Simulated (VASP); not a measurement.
# Hf8HO16 (a cell with a defect) in VASP: notebook, part 2 of 2

VASP 6.6.1. The steps go on from the part before.

### Step 4. Single point, PBE

INCAR reads:

```
ALGO = Normal
EDIFF = 1E-6
ENCUT = 520
GGA = PE
GGA_COMPAT = False
ISIF = 2
ISMEAR = -1
LASPH = True
LCHARG = True
LELF = True
LREAL = False
LVHAR = True
LWAVE = False
NBANDS = 106
NELECT = 176.0
NELM = 120
PREC = Accurate
SIGMA = 0.01
```

KPOINTS reads:

```
Automatic mesh
0
Gamma
  1 1 1
  0.25 0.25 0.25
```

POSCAR reads:

```
Hf8HO16
1.0
   -0.8929106200      5.2124939800      5.2775973300
    4.2687115500      0.0000000000      5.2725637200
    5.1616221700      5.2124939800     -0.0050336100
Hf O H
8 16 1
Direct
    0.4459548042      0.2660498522      0.0152483546
    0.9387562509      0.7637482723      0.5136355505
    0.0086310772      0.7770389617      0.9479912988
    0.5031531753      0.2780741576      0.4522480816
    0.0490757179      0.2367720450      0.4919754149
    0.5686377122      0.7190857374      0.9787219902
    0.4833773967      0.7178963491      0.5591393471
    0.9725943668      0.2225196719      0.0597394234
    0.1304290256      0.8421031612      0.6066424970
    0.6371135159      0.3397144651      0.1063829280
    0.1072192918      0.4082706051      0.1326021369
    0.6003817303      0.9142223912      0.6407050309
    0.3663496076      0.6512310747      0.8971086826
    0.8595050387      0.1564454681      0.3959276113
    0.3912892086      0.0797672883      0.3647633734
    0.8933368761      0.5777772931      0.8645928437
    0.2955913598      0.0039453104      0.0772443211
    0.7944383409      0.5245654159      0.5537066179
    0.0560556548      0.1131107111      0.8066022748
    0.5348185237      0.6241839056      0.3034913322
    0.1926096456      0.4702900285      0.4533341622
    0.6944777908      0.9669423522      0.9552782283
    0.4415574106      0.3723357368      0.7067045423
    0.9443217411      0.8773244991      0.2010530267
    0.3029026560      0.9171153911      0.2250029167
```

Potentials or basis: VASP PAW PBE potentials, release 64 (Hf_pv, O, H).

Command:

```sh
> cat potpaw_PBE.64/Hf_pv/POTCAR potpaw_PBE.64/O/POTCAR potpaw_PBE.64/H/POTCAR > POTCAR
> mpirun -np 1 vasp_std > vasp.out
```

OUTCAR:

```text
EDIFF = 1E-6
   ENCUT = 520
   GGA = PE
   ISIF = 2
   ISMEAR = -1
   LASPH = True
   LREAL = False
   NELECT = 176.0
   NELM = 120
   PREC = Accurate

 ion  position               nearest neighbor table
   1  0.446  0.266  0.015-  23 2.06  22 2.08  10 2.12  11 2.17  13 2.21  15 2.26  17 2.32   7 3.41
                             4 3.44   3 3.47   6 3.48   6 3.48   5 3.53   8 3.56
   2  0.939  0.764  0.514-  24 2.06  21 2.07   9 2.16  12 2.18  18 2.20  14 2.25  16 2.27   5 3.33
                             6 3.39   8 3.42   7 3.43   4 3.47   3 3.48   5 3.60
   3  0.009  0.777  0.948-  24 2.05  22 2.06  11 2.17  19 2.18   9 2.20  16 2.28  13 2.30   8 3.33
                             6 3.40   5 3.44   1 3.47   2 3.48   7 3.50   8 3.60
   4  0.503  0.278  0.452-  23 2.04  21 2.05  12 2.15  20 2.19  10 2.23  15 2.28  14 2.29   7 3.33
                             5 3.42   1 3.44   2 3.47   6 3.47   8 3.48   7 3.59
   5  0.049  0.237  0.492-  18 2.05  19 2.09  14 2.17  21 2.17  15 2.21   9 2.27  11 2.31   2 3.33
                             4 3.42   3 3.44   7 3.48   8 3.49   1 3.53   2 3.60
   6  0.569  0.719  0.979-  16 2.08  20 2.11  13 2.12  17 2.17  10 2.19  22 2.20  12 2.21   8 3.30
                             2 3.39   7 3.39   3 3.40   4 3.47   1 3.48   1 3.48
   7  0.483  0.718  0.559-  18 2.05  20 2.07  15 2.15  13 2.17  23 2.22  12 2.27   9 2.28   4 3.33
                             6 3.39   1 3.41   2 3.43   5 3.48   3 3.50   4 3.59
   8  0.973  0.223  0.060-  19 2.05  16 2.12  14 2.16  10 2.16  17 2.18  24 2.18  11 2.26   6 3.30
                             3 3.33   2 3.42   4 3.48   5 3.49   1 3.56   3 3.60
   9  0.130  0.842  0.607-   2 2.16   3 2.20   5 2.27   7 2.28
  10  0.637  0.340  0.106-   1 2.12   8 2.16   6 2.19   4 2.23
  11  0.107  0.408  0.133-   1 2.17   3 2.17   8 2.26   5 2.31
  12  0.600  0.914  0.641-   4 2.15   2 2.18   6 2.21   7 2.27
  13  0.366  0.651  0.897-   6 2.12   7 2.17   1 2.21   3 2.30
  14  0.860  0.156  0.396-   8 2.16   5 2.17   2 2.25   4 2.29
  15  0.391  0.080  0.365-   7 2.15   5 2.21   1 2.26   4 2.28
  16  0.893  0.578  0.865-   6 2.08   8 2.12   2 2.27   3 2.28
  17  0.296  0.004  0.077-  25 0.99   6 2.17   8 2.18   1 2.32
  18  0.794  0.525  0.554-   5 2.05   7 2.05   2 2.20
  19  0.056  0.113  0.807-   8 2.05   5 2.09   3 2.18
  20  0.535  0.624  0.303-   7 2.07   6 2.11   4 2.19
  21  0.193  0.470  0.453-   4 2.05   2 2.07   5 2.17
  22  0.694  0.967  0.955-   3 2.06   1 2.08   6 2.20
  23  0.442  0.372  0.707-   4 2.04   1 2.06   7 2.22
[... 206 lines left out ...]
  ext. energy  EPLUGINS =         0.00000000
  ---------------------------------------------------
  free energy    TOTEN  =      -251.95957800 eV

  energy without entropy =     -251.95957800  energy(sigma->0) =     -251.95957800

 E-fermi :   3.1263     XC(G=0): -11.3059

 val. band max:        2.8230632981   @ k =   0.2500   0.2500   0.2500
 cond. band min:       7.3655272410   @ k =   0.2500   0.2500   0.2500
 fundamental gap:      4.5424639429
 Fermi energy:         3.1263388851

 k-point     1 :       0.2500    0.2500    0.2500
  band No.  band energies     occupation
      1     -26.7538      2.00000
      2     -26.6297      2.00000
      3     -26.6039      2.00000
      4     -26.5579      2.00000
      5     -26.5376      2.00000
      6     -26.5221      2.00000
[... 92 lines left out ...]
     99       8.7325      0.00000
    100       8.9518      0.00000

 k-point     2 :      -0.0000   -0.2500   -0.0000
  band No.  band energies     occupation
      1     -26.7392      2.00000
      2     -26.6355      2.00000
      3     -26.6147      2.00000
      4     -26.5587      2.00000
      5     -26.5407      2.00000
      6     -26.5265      2.00000
[... 92 lines left out ...]
     99       8.7499      0.00000
    100       8.8277      0.00000
 [bands above 100 left out]

------------------------ aborting loop because EDIFF is reached ----------------------------------------

  FORCE on cell =-STRESS in cart. coord.  units (eV):
  Direction    XX          YY          ZZ          XY          YZ          ZX
  --------------------------------------------------------------------------------------
  -------------------------------------------------------------------------------------
  Total      -13.8834440    -10.3812893    -18.6399028     -2.1226117      1.1499306      0.2109532
  in kB      -78.3396151    -58.5781314   -105.1787157    -11.9771855      6.4886725      1.1903379
  external PRESSURE =     -80.6988207 kB  Pullay stress =       0.0000000 kB

 VOLUME and BASIS-vectors are now :
 -----------------------------------------------------------------------------
  energy-cutoff  :      520.00
  volume of cell :      283.94
      direct lattice vectors                 reciprocal lattice vectors
    -0.892910620  5.212493980  5.277597330    -0.096792351  0.095923372  0.078363895
     4.268711550  0.000000000  5.272563720     0.096977163 -0.095923372  0.111147536
     5.161622170  5.212493980 -0.005033610     0.096792351  0.095923372 -0.078363895

 POSITION                                       TOTAL-FORCE (eV/Angst)
 -----------------------------------------------------------------------------------
      0.81620      2.40402      3.75626        -0.057155     -0.033841      0.061234
      5.07319      7.57058      8.97870        -0.066977     -0.084798     -0.006651
      8.20242      4.98639      4.13777         0.006013      0.027740      0.099564
      3.07208      4.98002      4.11933         0.086313      0.047594      0.097517
      3.50628      2.82023      1.50492         0.060259      0.120604     -0.005848
      7.61362      8.06560      6.78754         0.021690      0.084482      0.012500
[... 17 lines left out ...]
      3.93961      5.97026      9.60849        -0.035284      0.110553      0.024055
      4.80582      2.75170      6.43302         0.024550      0.063368     -0.015875
 -----------------------------------------------------------------------------------
    total drift:                               -0.000828     -0.000662      0.001152

  FREE ENERGIE OF THE ION-ELECTRON SYSTEM (eV)
  ---------------------------------------------------
  free  energy   TOTEN  =      -251.9595779981 eV

  energy  without entropy=     -251.9595779981  energy(sigma->0) =     -251.95957800
```

OSZICAR:

```text
N       E                     dE             d eps       ncg     rms          rms(c)
DAV:   1     0.120998821028E+04    0.12100E+04   -0.99799E+04   424   0.166E+03
DAV:   2    -0.203959970331E+03   -0.14139E+04   -0.13666E+04   516   0.432E+02
DAV:   3    -0.292789122532E+03   -0.88829E+02   -0.88305E+02   496   0.976E+01
DAV:   4    -0.294478330865E+03   -0.16892E+01   -0.16827E+01   496   0.143E+01
DAV:   5    -0.294519109990E+03   -0.40779E-01   -0.40736E-01   488   0.203E+00    0.141E+02
DAV:   6    -0.252609820753E+03    0.41909E+02   -0.23216E+02   456   0.433E+01    0.121E+02
DAV:   7    -0.252051387241E+03    0.55843E+00   -0.12684E+01   496   0.127E+01    0.723E+01
DAV:   8    -0.252044970398E+03    0.64168E-02   -0.14018E+00   496   0.450E+00    0.152E+01
DAV:   9    -0.251959994723E+03    0.84976E-01   -0.36956E-01   496   0.238E+00    0.552E+00
DAV:  10    -0.251959334938E+03    0.65978E-03   -0.46690E-02   480   0.737E-01    0.751E-01
DAV:  11    -0.251958974957E+03    0.35998E-03   -0.70635E-03   496   0.346E-01    0.635E-01
DAV:  12    -0.251959557693E+03   -0.58274E-03   -0.26185E-03   504   0.168E-01    0.249E-01
DAV:  13    -0.251959555844E+03    0.18492E-05   -0.70523E-04   488   0.823E-02    0.169E-01
DAV:  14    -0.251959572947E+03   -0.17103E-04   -0.60712E-05   488   0.270E-02    0.189E-02
DAV:  15    -0.251959578631E+03   -0.56842E-05   -0.13413E-05   504   0.132E-02    0.260E-02
DAV:  16    -0.251959577998E+03    0.63309E-06   -0.20372E-06   344   0.584E-03
   1 F= -.25195958E+03 E0= -.25195958E+03  d E =-.240366E-13
```

It used 130 s of CPU time on 1 thread of Intel(R) Xeon(R) Processor (Emerald Rapids) (shared host).

What came out:

- Free energy: -251.9596 eV
- Largest force: 0.171 eV/Å

Forces on the atoms (eV/Å):
```
Hf  -0.057 -0.034  0.061
Hf  -0.067 -0.085 -0.007
Hf   0.006  0.028  0.100
Hf   0.086  0.048  0.098
Hf   0.060  0.121 -0.006
Hf   0.022  0.084  0.013
Hf  -0.013 -0.026 -0.095
Hf  -0.015 -0.064 -0.121
O    0.045 -0.011 -0.041
O    0.035 -0.048 -0.034
O   -0.064 -0.019 -0.017
O   -0.065  0.016 -0.022
O   -0.055  0.023  0.033
O   -0.060  0.011  0.075
O    0.067 -0.009  0.035
O    0.096 -0.033 -0.006
O   -0.029 -0.012  0.081
O    0.018  0.068  0.070
O    0.093 -0.138 -0.036
O   -0.004 -0.051 -0.015
O   -0.041 -0.076 -0.089
O    0.004 -0.067 -0.088
O   -0.051  0.100  0.004
O   -0.035  0.111  0.024
H    0.025  0.063 -0.016
```

Levels at points of the mesh, in eV from the Fermi level:
```csv
k point,band 86,band 87,band 88,band 89,band 90,band 91
"(0.25, 0.25, 0.25)",-0.68,-0.65,-0.30,4.24,4.41,4.51
```

Caveat: the k points lie up to 0.55 Å⁻¹ apart; the cell carries a net charge on a neutralising background, which shifts energy and pressure; the cell is charged against a uniform background, so pressure and absolute levels hang on convention; spin-orbit coupling is left out, which moves the levels of the heavy elements.
